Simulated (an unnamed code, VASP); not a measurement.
Two plane-wave programs on TePb

```
CELL_PARAMETERS angstrom
0.00000 3.28499 3.28499
3.28499 0.00000 3.28499
3.28499 3.28499 0.00000
ATOMIC_POSITIONS crystal
Pb 0.00000 0.00000 0.00000
Te 0.50000 0.50000 0.50000
```

Alike in both runs: functional PBE; k mesh 8 × 8 × 8; occupations gaussian, width 0.02 eV; no spin polarisation.

The unnamed code relaxed the structure, and its values are those at the end. VASP's run is a single point on that final structure, the one shown.

|  | VASP | unnamed code |
| --- | --- | --- |
| version | VASP 6.6.1 | unnamed code |
| potentials or method | VASP PAW PBE potentials, release 64 (Pb_d, Te) | scalar-relativistic, plane waves, PAW |
| plane-wave cutoff (eV) | 500 | 420 |
| valence electrons in the cell | 20 | 30 |

```csv
,VASP,unnamed code,unnamed code less VASP
gap on the k mesh at the Fermi level (eV),0.83,0.83,+0.002
least direct gap on the mesh (eV),0.83,0.83,+0.002
pressure (GPa),-0.1,0.0,+0.06
```

VASP's potentials hold 20 valence electrons a cell and the unnamed code's 30, so a difference there can come from the potentials and not from the codes.

Spin-orbit coupling is off throughout.

Time and hardware:

- unnamed code: 4.5 s of wall time on 4 threads of an Intel Xeon Platinum 8488C (Sapphire Rapids), started by `dft run input.yaml --threads 4 --pin off --max-ram 12288MiB --backend cpu --events-out ev --progress --plain --runs-dir out`.

Each run was timed once on a host shared with other jobs, which can slow it. The unnamed code's time covers its whole relaxation, of 5 steps. The unnamed code was a development build.
